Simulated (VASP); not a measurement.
# SiC3 (P-4m2) in VASP: settings compared

Aim: see how the results for SiC3 move with the level of theory and the settings. Levels: PBE, r2SCAN. Tasks: single point.

Program: VASP 6.6.1. These are calculated values, not measurements. Logs are shortened: lines on timing, memory, paths and dates and some standing lists are left out, and cuts for length are marked.

**1. The cell of the first run**

Symmetry: P-4m2, No. 115, tetragonal system. Conventional cell: a = 2.796 Å, b = 2.796 Å, c = 4.090 Å, α = 90.00°, β = 90.00°, γ = 90.00°. C (site symmetry 2mm) has 2 C at 1.65 Å and 2 Si at 1.82 Å within 2.2 Å. Within 2.2 Å of C (site symmetry -4m2) lie 4 C at 1.65 Å. Within 2.4 Å of Si (site symmetry -4m2) lie 4 C at 1.82 Å.

**2. Single point, PBE**

INCAR

```
ALGO = Normal ; EDIFF = 1E-6
ENCUT = 600 ; GGA = PE
GGA_COMPAT = F ; ISIF = 2
ISMEAR = 0 ; LASPH = T
LCHARG = F ; LREAL = F
LWAVE = F ; NBANDS = 16
NELM = 120 ; PREC = Accurate
SIGMA = 0.01
```

KPOINTS

```
k-points
0
Gamma
  4 4 4
```

POSCAR

```
SiC3
1.0
    2.7964006874      0.0000000000      0.0000000000
    0.0000000000      2.7964006874      0.0000000000
    0.0000000000      0.0000000000      4.0900436006
C Si
3 1
Direct
    0.5000000000      0.0000000000      0.7862689761
    0.5000000000      0.5000000000      0.0000000000
    0.0000000000      0.5000000000      0.2137310239
    0.0000000000      0.0000000000      0.5000000000
```

Potentials or basis: VASP PAW PBE potentials, release 64 (C, Si).

On the command line:

```bash
$ cat potpaw_PBE.64/C/POTCAR potpaw_PBE.64/Si/POTCAR > POTCAR
$ mpirun -np 1 vasp_std > vasp.out
```

OUTCAR:

```text
EDIFF = 1E-6
   ENCUT = 600
   GGA = PE
   ISIF = 2
   ISMEAR = 0
   LASPH = T
   LREAL = F
   NELM = 120
   PREC = Accurate

 ion  position               nearest neighbor table
   1  0.500  0.000  0.786-   2 1.65   2 1.65   4 1.82   4 1.82
   2  0.500  0.500  0.000-   1 1.65   3 1.65   1 1.65   3 1.65
   3  0.000  0.500  0.214-   2 1.65   2 1.65   4 1.82   4 1.82
   4  0.000  0.000  0.500-   1 1.82   3 1.82   3 1.82   1 1.82

  LATTYP: Found a simple tetragonal cell.
 ALAT       =     2.7964006874
 C/A-ratio  =     1.4626099969

  Lattice vectors:

 A1 = (   2.7964006874,   0.0000000000,   0.0000000000)
 A2 = (   0.0000000000,   2.7964006874,   0.0000000000)
 A3 = (   0.0000000000,   0.0000000000,   4.0900436006)

Analysis of symmetry for initial positions (statically):
=====================================================================
 Subroutine PRICEL returns:
 Original cell was already a primitive cell.

 Routine SETGRP: Setting up the symmetry group for a
 simple tetragonal supercell.

 Subroutine GETGRP returns: Found  8 space group operations
 (whereof  8 operations were pure point group operations)
 out of a pool of 16 trial point group operations.

The static configuration has the point symmetry D_2d.

Analysis of symmetry for dynamics (positions and initial velocities):
=====================================================================
 Subroutine PRICEL returns:
 Original cell was already a primitive cell.

 Routine SETGRP: Setting up the symmetry group for a
 simple tetragonal supercell.

 Subroutine GETGRP returns: Found  8 space group operations
 (whereof  8 operations were pure point group operations)
 out of a pool of 16 trial point group operations.

The dynamic configuration has the point symmetry D_2d.

 Subroutine INISYM returns: Found  8 space group operations
 (whereof  8 operations are pure point group operations),
 and found     1 'primitive' translations

----------------------------------------------------------------------------------------

                                     Primitive cell

  volume of cell :      31.9836

  direct lattice vectors                    reciprocal lattice vectors
     2.796400687  0.000000000  0.000000000     0.357602544  0.000000000  0.000000000
     0.000000000  2.796400687  0.000000000     0.000000000  0.357602544  0.000000000
     0.000000000  0.000000000  4.090043601     0.000000000  0.000000000  0.244496171

  length of vectors
     2.796400687  2.796400687  4.090043601     0.357602544  0.357602544  0.244496171

  position of ions in fractional coordinates (direct lattice)
     0.500000000  0.000000000  0.786268976
     0.500000000  0.500000000  0.000000000
     0.000000000  0.500000000  0.213731024
     0.000000000  0.000000000  0.500000000

  ion indices of the primitive-cell ions
   primitive index   ion index
                 1           1
                 2           2
                 3           3
                 4           4

----------------------------------------------------------------------------------------

 KPOINTS: k-points

Automatic generation of k-mesh.
 Grid dimensions read from file:
 generate k-points for:    4    4    4

 Generating k-lattice:

  Cartesian coordinates                     Fractional coordinates (reciprocal lattice)
     0.089400636  0.000000000  0.000000000     0.250000000  0.000000000  0.000000000
     0.000000000  0.089400636  0.000000000     0.000000000  0.250000000  0.000000000
     0.000000000  0.000000000  0.061124043     0.000000000  0.000000000  0.250000000

  Length of vectors
     0.089400636  0.089400636  0.061124043

  Shift w.r.t. Gamma in fractional coordinates (k-lattice)
     0.000000000  0.000000000  0.000000000

 Subroutine IBZKPT returns following result:
 ===========================================

 Found     18 irreducible k-points:

 Following reciprocal coordinates:
            Coordinates               Weight
  0.000000  0.000000  0.000000      1.000000
  0.250000  0.000000  0.000000      4.000000
  0.500000  0.000000  0.000000      2.000000
  0.250000  0.250000  0.000000      4.000000
  0.500000  0.250000  0.000000      4.000000
  0.500000  0.500000  0.000000      1.000000
[... 10 lines left out ...]
  0.500000  0.250000  0.500000      4.000000
  0.500000  0.500000  0.500000      1.000000
   k-points           NKPTS =     18   k-points in BZ     NKDIM =     18   number of bands    NBANDS=     16
   number of dos      NEDOS =    301   number of ions     NIONS =      4
   total plane-waves  NPLWV =  20736
   dimension x,y,z NGX =    24 NGY =   24 NGZ =   36
   dimension x,y,z NGXF=    48 NGYF=   48 NGZF=   72
   ions per type =               3   1
   NGX,Y,Z   is equivalent  to a cutoff of  14.27, 14.27, 14.63 a.u.
   NGXF,Y,Z  is equivalent  to a cutoff of  28.54, 28.54, 29.27 a.u.
 SYSTEM =  unknown system
   PREC   = accura    normal or accurate (medium, high low for compatibility)
   ISTART =      0    job   : 0-new  1-cont  2-samecut
   ICHARG =      2    charge: 1-file 2-atom 10-const
   ISPIN  =      1    spin polarized calculation?
   LNONCOLLINEAR =      F non collinear calculations
   LSORBIT =      F    spin-orbit coupling
   LASPH  =      T    aspherical Exc in radial PAW
   ENCUT  =  600.0 eV  44.10 Ry    6.64 a.u.   5.59  5.59  8.17*2*pi/ulx,y,z
   NELM   =    120;   NELMIN=  2; NELMDL= -5     # of ELM steps
   EDIFF  = 0.1E-05   stopping-criterion for ELM
   LREAL  =      F    real-space projection
   EDIFFG = 0.1E-04   stopping-criterion for IOM
   NSW    =      0    number of steps for IOM
   IBRION =     -1    ionic relax: 0-MD 1-quasi-New 2-CG
   NFREE  =      0    steps in history (QN), initial steepest desc. (CG)
   ISIF   =      2    stress and relaxation
   ISYM   =      2    0-nonsym 1-usesym 2-fastsym
   POTIM  = 0.5000    time-step for ionic-motion
   TEBEG  =    0.0;   TEEND  =   0.0 temperature during run
   PSTRESS=    0.0 pullay stress
   NELECT =      16.0000    total number of electrons
   NUPDOWN=      -1.0000    fix difference up-down
   EMIN   =  10.00;   EMAX   =-10.00  energy-range for DOS
   EFERMI =   0.00;   METHOD = LEGACY
   ISMEAR =     0;   SIGMA  =   0.01  broadening in eV -4-tet -1-fermi 0-gaus
   EFERMI_NEDOS =   21; number of points for ismear=-14 and -15
   IALGO  =     38    algorithm
   IMIX   =      4    mixing-type and parameters
     AMIX     =   0.40;   BMIX     =  1.00
     AMIX_MAG =   1.60;   BMIX_MAG =  1.00
  volume/ion in A,a.u.               =       8.00        53.96
  Fermi-wavevector in a.u.,A,eV,Ry     =   1.299589  2.455866 22.979297  1.688931
  Thomas-Fermi vector in A             =   2.430843
   LORBIT       =      0    0 simple, 1 ext, 2 COOP (PROOUT), +10 PAW based schemes
   GGA     = PE    functional components
   LHFCALC =     F    Hartree Fock is set to
   AEXX    =    0.0000 exact exchange contribution
   IVDW    =     0    specifies the selected vdW correction
   LEPSILON=     F    determine dielectric tensor
   LRPA    =     F    only Hartree local field effects (RPA)
 non-spin polarized calculation
 Gauss-broadening in eV      SIGMA  =   0.01
  energy-cutoff  :      600.00
  volume of cell :       31.98
 maximum number of plane-waves:      1084
 NGX is ok and might be reduce to    24
   NGX = 11   NGY = 11   NGZ = 17

 number of electron      16.0000000 magnetization

 Free energy of the ion-electron system (eV)
  ---------------------------------------------------
  ext. energy  EPLUGINS =         0.00000000
  ---------------------------------------------------
  free energy    TOTEN  =       -30.98499342 eV

  energy without entropy =      -30.98499342  energy(sigma->0) =      -30.98499342

 E-fermi :   9.4933     XC(G=0): -12.0967

 val. band max:        9.4431586905   @ k =   0.0000   0.0000   0.0000
 cond. band min:      11.0694027908   @ k =   0.5000   0.5000   0.0000
 fundamental gap:      1.6262441003
 Fermi energy:         9.4932794763

 k-point     1 :       0.0000    0.0000    0.0000
  band No.  band energies     occupation
      1      -9.2592      2.00000
      2      -2.6386      2.00000
      3      -1.3941      2.00000
      4       3.9941      2.00000
      5       3.9941      2.00000
      6       8.7607      2.00000
[... 8 lines left out ...]
     15      22.8597      0.00000
     16      24.1505      0.00000

 k-point     2 :       0.2500    0.0000    0.0000
  band No.  band energies     occupation
      1      -8.3282      2.00000
      2      -2.5607      2.00000
      3      -0.8114      2.00000
      4       1.4589      2.00000
      5       4.5948      2.00000
      6       6.0380      2.00000
[... 8 lines left out ...]
     15      22.3999      0.00000
     16      23.0508      0.00000

 k-point     3 :       0.5000    0.0000    0.0000
  band No.  band energies     occupation
      1      -6.2447      2.00000
      2      -4.8233      2.00000
      3       0.5007      2.00000
      4       2.6341      2.00000
      5       2.9856      2.00000
      6       3.1954      2.00000
[... 8 lines left out ...]
     15      20.7129      0.00000
     16      21.9938      0.00000

 k-point     4 :       0.2500    0.2500    0.0000
  band No.  band energies     occupation
      1      -7.4110      2.00000
      2      -2.1041      2.00000
      3      -0.6736      2.00000
      4       2.1777      2.00000
      5       2.2202      2.00000
      6       5.6124      2.00000
[... 8 lines left out ...]
     15      19.7162      0.00000
     16      22.0407      0.00000

 k-point     5 :       0.5000    0.2500    0.0000
  band No.  band energies     occupation
      1      -5.3681      2.00000
      2      -3.9633      2.00000
      3       0.1995      2.00000
      4       2.8167      2.00000
      5       3.2036      2.00000
      6       3.2794      2.00000
[... 8 lines left out ...]
     15      21.3760      0.00000
     16      22.9551      0.00000

 k-point     6 :       0.5000    0.5000    0.0000
  band No.  band energies     occupation
      1      -3.1757      2.00000
      2      -2.4576      2.00000
      3      -2.4576      2.00000
      4       0.9433      2.00000
      5       3.3181      2.00000
      6       4.1297      2.00000
[... 8 lines left out ...]
     15      22.3035      0.00000
     16      24.9242      0.00000
[... 153 lines left out ...]
 k-point    15 :       0.5000    0.0000    0.5000
  band No.  band energies     occupation
      1      -5.7276      2.00000
      2      -4.0260      2.00000
      3      -1.9067      2.00000
      4      -1.1142      2.00000
      5       5.5628      2.00000
      6       6.7329      2.00000
[... 8 lines left out ...]
     15      20.7259      0.00000
     16      22.0678      0.00000

 k-point    16 :       0.2500    0.2500    0.5000
  band No.  band energies     occupation
      1      -6.5019      2.00000
      2      -4.5591      2.00000
      3       0.8987      2.00000
      4       1.3920      2.00000
      5       3.3015      2.00000
      6       3.8713      2.00000
[... 8 lines left out ...]
     15      19.7667      0.00000
     16      22.1333      0.00000

 k-point    17 :       0.5000    0.2500    0.5000
  band No.  band energies     occupation
      1      -4.8814      2.00000
      2      -3.2787      2.00000
      3      -1.2879      2.00000
      4      -0.1317      2.00000
      5       2.6788      2.00000
      6       5.3597      2.00000
[... 8 lines left out ...]
     15      20.5710      0.00000
     16      23.3265      0.00000

 k-point    18 :       0.5000    0.5000    0.5000
  band No.  band energies     occupation
      1      -2.8488      2.00000
      2      -2.1250      2.00000
      3      -2.1250      2.00000
      4       2.0504      2.00000
      5       2.2873      2.00000
      6       2.7241      2.00000
[... 8 lines left out ...]
     15      19.2959      0.00000
     16      21.9884      0.00000

------------------------ aborting loop because EDIFF is reached ----------------------------------------

  FORCE on cell =-STRESS in cart. coord.  units (eV):
  Direction    XX          YY          ZZ          XY          YZ          ZX
  --------------------------------------------------------------------------------------
  -------------------------------------------------------------------------------------
  Total        0.7553969      0.7553969      0.5346788      0.0000000     -0.0000000      0.0000000
  in kB       37.8406905     37.8406905     26.7840836      0.0000000     -0.0000000      0.0000000
  external PRESSURE =      34.1551548 kB  Pullay stress =       0.0000000 kB

 VOLUME and BASIS-vectors are now :
 -----------------------------------------------------------------------------
  energy-cutoff  :      600.00
  volume of cell :       31.98
      direct lattice vectors                 reciprocal lattice vectors
     2.796400687  0.000000000  0.000000000     0.357602544  0.000000000  0.000000000
     0.000000000  2.796400687  0.000000000     0.000000000  0.357602544  0.000000000
     0.000000000  0.000000000  4.090043601     0.000000000  0.000000000  0.244496171

 POSITION                                       TOTAL-FORCE (eV/Angst)
 -----------------------------------------------------------------------------------
      1.39820      0.00000      3.21587         0.000000      0.000000      0.309562
      1.39820      1.39820      0.00000         0.000000     -0.000000      0.000000
      0.00000      1.39820      0.87417        -0.000000      0.000000     -0.309562
      0.00000      0.00000      2.04502         0.000000      0.000000      0.000000
 -----------------------------------------------------------------------------------
    total drift:                                0.000000     -0.000000     -0.000000

  FREE ENERGIE OF THE ION-ELECTRON SYSTEM (eV)
  ---------------------------------------------------
  free  energy   TOTEN  =       -30.9849934214 eV

  energy  without entropy=      -30.9849934214  energy(sigma->0) =      -30.98499342
```

Run time: 8 s. Hardware: 1 thread of Intel Xeon 6975P-C, shared host; peak memory 0.15 GiB.

What came out:

```yaml
Free_energy: -30.9850 eV
Pressure: 3.4 GPa
Largest_force: 0.310 eV/Å
Band_gap_on_the_k_mesh: 1.63 eV, indirect (least direct gap 1.85 eV)
```

Forces in eV/Å, atoms in the order of the input:
```
C    0.000  0.000  0.310
C    0.000  0.000  0.000
C    0.000  0.000 -0.310
Si   0.000  0.000  0.000
```

Stress tensor (GPa, compression positive):
```
3.78 0.00 0.00
0.00 3.78 0.00
0.00 0.00 2.68
```

Caveat: the k points lie up to 0.56 Å⁻¹ apart. A k mesh can miss the band edges.

**3. Single point, PBE**

INCAR

```
SYSTEM = SiC3
ALGO = Normal ; EDIFF = 1E-6
ENCUT = 600 ; GGA = PE
GGA_COMPAT = .False. ; ISIF = 2
ISMEAR = 0 ; LASPH = .True.
LCHARG = .True. ; LELF = .True.
LREAL = .False. ; LVHAR = .True.
LWAVE = .False. ; NBANDS = 16
NELM = 120 ; PREC = Accurate
SIGMA = 0.01
```

KPOINTS

```
k-points
0
Gamma
  4 4 4
  0 0 0
```

POSCAR is that of step 2.

Potentials or basis: VASP PAW PBE potentials, release 64 (C, Si).

On the command line:

```bash
$ cat potpaw_PBE.64/C/POTCAR potpaw_PBE.64/Si/POTCAR > POTCAR
$ mpirun -np 1 vasp_std > vasp.out
```

Wall time 9.7 s (1 thread of Intel Xeon 6975P-C, shared host); peak memory 0.15 GiB.

The run converged. Its results:

```yaml
Free_energy: -30.9850 eV
Pressure: 3.4 GPa
Largest_force: 0.310 eV/Å
Band_gap_on_the_k_mesh: 1.63 eV, indirect (least direct gap 1.85 eV)
```

Forces on the atoms (eV/Å):
```
C    0.000  0.000  0.310
C    0.000  0.000  0.000
C    0.000  0.000 -0.310
Si   0.000  0.000  0.000
```

Stress tensor (GPa, compression positive):
```
3.78 0.00 0.00
0.00 3.78 0.00
0.00 0.00 2.68
```

Levels at points of the mesh, in eV from the valence-band top:
| k point | band 5 | band 6 | band 7 | band 8 | band 9 | band 10 | band 11 | band 12 |
| --- | --- | --- | --- | --- | --- | --- | --- | --- |
| (0.00, 0.00, 0.00) | -5.45 | -0.68 | 0.00 | 0.00 | 1.85 | 2.87 | 5.04 | 5.56 |
| (0.50, 0.00, 0.00) | -6.46 | -6.25 | -4.00 | -0.85 | 4.72 | 5.84 | 6.06 | 7.54 |
| (0.50, 0.50, 0.00) | -6.13 | -5.31 | -5.31 | -3.88 | 1.63 | 1.63 | 1.95 | 5.08 |
| (0.00, 0.00, 0.50) | -4.99 | -4.06 | -1.46 | -1.46 | 2.67 | 2.97 | 6.01 | 7.87 |
| (0.50, 0.00, 0.50) | -3.88 | -2.71 | -2.27 | -0.73 | 3.01 | 5.58 | 6.18 | 6.18 |
| (0.50, 0.50, 0.50) | -7.16 | -6.72 | -6.72 | -6.32 | 5.41 | 5.41 | 6.04 | 8.78 |

Caveat: the k points lie up to 0.56 Å⁻¹ apart.

**4. Single point, r2SCAN**

POSCAR is that of step 3.

INCAR.step1

```
PREC     = Accurate       # precision mode
ENCUT    = 660            # plane-wave cutoff, eV
ISMEAR   = 0              # smearing method
SIGMA    = 0.01           # smearing width, eV
LREAL    = F              # projectors in reciprocal space
LASPH    = T              # aspherical terms in the spheres
NELM     = 120            # most SCF steps
NBANDS   = 16             # bands
GGA      = PE             # functional
ALGO     = Normal         # electronic algorithm
EDIFF    = 1E-5           # SCF threshold, eV
LWAVE    = T              # write WAVECAR
LCHARG   = F              # write CHGCAR
GGA_COMPAT= F
```

INCAR.step2

```
PREC     = Accurate       # precision mode
ENCUT    = 660            # plane-wave cutoff, eV
EDIFF    = 1E-6           # SCF threshold, eV
ISMEAR   = 0              # smearing method
SIGMA    = 0.01           # smearing width, eV
LREAL    = F              # projectors in reciprocal space
LASPH    = T              # aspherical terms in the spheres
NELM     = 120            # most SCF steps
ALGO     = Normal         # electronic algorithm
ISIF     = 2              # what is computed and relaxed
LWAVE    = F              # write WAVECAR
LCHARG   = F              # write CHGCAR
METAGGA  = R2SCAN         # meta-GGA
LMIXTAU  = T            
NBANDS   = 16             # bands
ISTART   = 1            
GGA_COMPAT= F
```

KPOINTS

```
regular mesh
0
Gamma
  4 4 4
```

On the command line:

```bash
$ cat potpaw_PBE.64/C/POTCAR potpaw_PBE.64/Si/POTCAR > POTCAR
$ cp INCAR.step1 INCAR
$ mpirun -np 1 vasp_std > vasp.out
$ cp INCAR.step2 INCAR
$ mpirun -np 1 vasp_std > vasp.out
```

Wall time 31 s (1 thread of Intel Xeon 6975P-C, shared host); peak memory 0.15 GiB.

It converged, with:

```yaml
Free_energy: -36.6382 eV
Pressure: 0.0 GPa
Largest_force: 0.058 eV/Å
Band_gap_on_the_k_mesh: 1.96 eV, indirect (least direct gap 2.15 eV)
```

Forces on the atoms (eV/Å):
```
C    0.000  0.000 -0.058
C    0.000  0.000  0.000
C    0.000  0.000  0.058
Si   0.000  0.000  0.000
```

Stress tensor (GPa, compression positive):
```
 0.76  0.00  0.00
 0.00  0.76  0.00
 0.00  0.00 -1.65
```

Levels at points of the mesh, in eV from the valence-band top:
| k point | band 5 | band 6 | band 7 | band 8 | band 9 | band 10 | band 11 | band 12 |
| --- | --- | --- | --- | --- | --- | --- | --- | --- |
| (0.00, 0.00, 0.00) | -5.67 | -0.66 | 0.00 | 0.00 | 2.15 | 3.11 | 5.47 | 5.97 |
| (0.50, 0.00, 0.00) | -6.71 | -6.46 | -4.12 | -0.94 | 5.06 | 6.32 | 6.64 | 8.06 |
| (0.50, 0.50, 0.00) | -6.35 | -5.56 | -5.56 | -4.12 | 1.96 | 1.96 | 2.21 | 5.64 |
| (0.00, 0.00, 0.50) | -5.18 | -4.20 | -1.54 | -1.54 | 2.94 | 3.28 | 6.52 | 8.43 |
| (0.50, 0.00, 0.50) | -3.99 | -2.80 | -2.38 | -0.82 | 3.25 | 6.01 | 6.59 | 6.60 |
| (0.50, 0.50, 0.50) | -7.43 | -6.96 | -6.96 | -6.60 | 5.97 | 5.97 | 6.58 | 9.33 |

Caveat: the k points lie up to 0.56 Å⁻¹ apart; the PAW data sets were made with another functional, which shifts forces and pressure a little.
